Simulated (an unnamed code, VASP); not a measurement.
**Two plane-wave programs on Al2Pt**

INCAR

```
PREC     = Accurate       # precision mode
ENCUT    = 500            # plane-wave cutoff, eV
EDIFF    = 1E-7           # SCF threshold, eV
ISMEAR   = 0              # smearing method
SIGMA    = 0.2            # smearing width, eV
LREAL    = False          # projectors in reciprocal space
LASPH    = True           # aspherical terms in the spheres
NELM     = 120            # most SCF steps
ALGO     = Normal         # electronic algorithm
ISIF     = 3              # what is computed and relaxed
LWAVE    = False          # write WAVECAR
LCHARG   = False          # write CHGCAR
GGA      = PE             # functional
IBRION   = 2              # ionic algorithm
NSW      = 36             # ionic steps
EDIFFG   = -0.08          # ionic threshold
GGA_COMPAT= False        
NELMIN   = 4
```

Contents of KPOINTS:

```
regular mesh
0
Gamma
  6 6 6
```

Contents of POSCAR:

```
Al2Pt
1.0
    0.0000000000      2.6783290800      2.6783290800
    2.6783290800      0.0000000000      2.6783290800
    2.6783290800      2.6783290800      0.0000000000
Al Pt
2 1
Direct
    0.2500000000      0.2500000000      0.2500000000
    0.7500000000      0.7500000000      0.7500000000
    0.0000000000      0.0000000000      0.0000000000
```

Input for the unnamed code:

```yaml
crystal:
  lattice:
    - [0.0, 2.67832908, 2.67832908]
    - [2.67832908, 0.0, 2.67832908]
    - [2.67832908, 2.67832908, 0.0]
  atoms:
    - { symbol: Al, position: [0.25, 0.25, 0.25] }
    - { symbol: Al, position: [0.75, 0.75, 0.75] }
    - { symbol: Pt, position: [0.0, 0.0, 0.0] }
basis:
  ecutwfc: 420
kpoints:
  mp_grid: { grid: [6, 6, 6] }
hamiltonian:
  xc: pbe
scf:
  occupations: { method: gaussian, width: 0.2 }
  lower_state_search: "off"
output:
  forces: true
  stress: true
  eigenvalues: true
relax:
  adjacent_minimum: "off"
  f_tol: 0.08
  max_steps: 16
  cell: { stress_tol: 0.8 }
```

Change from the starting cell: species swapped into the CeO2 type (Fm-3m, No. 225).

Alike in both runs: task relaxation of cell and atoms; functional PBE; k mesh 6 × 6 × 6; occupations gaussian, width 0.2 eV; no spin polarisation.

|  | VASP | unnamed code |
| --- | --- | --- |
| version | VASP 6.6.1 | unnamed code |
| potentials or method | VASP PAW PBE potentials, release 64 (Al, Pt), cutoff 500 eV | scalar-relativistic, plane waves, PAW |
| valence electrons in the cell | 16 | 24 |

|  | VASP | unnamed code | unnamed code less VASP |
| --- | --- | --- | --- |
| gap on the k mesh at the Fermi level, each at its own relaxed structure (eV) | none | none | - |
| relaxed volume (Å³/atom) | 17.49 | 17.50 | +0.007 |
| relaxed cell length with the largest relative difference (Å) | 4.202 | 4.203 | +0.0006 |

A gap of «none» marks a metal or a gap that the smearing closes. VASP's potentials hold 16 valence electrons a cell and the unnamed code's 24, so a difference there can come from the potentials and not from the codes.

Neither program's run includes spin-orbit coupling. Noted on VASP's run: the volume moved by over 15 %.

How long it took:

|  | unnamed code | VASP |
| --- | --- | --- |
| wall time | 2 s | not given |
| run on | 1 thread | 1 core |
| processor | AMD EPYC 9R45 (Zen 5) | Intel Xeon 6455B |
| launch command | `dft run input.yaml --threads 1 --pin off --max-ram 2560MiB --backend cpu --events-out ev --progress --plain --runs-dir out` | `mpirun -np 1 vasp_std > vasp.out` |

Each time is that of a single run on a shared host, so it is rough. The unnamed code's time covers its whole relaxation, of 5 steps. The unnamed code was a development build.
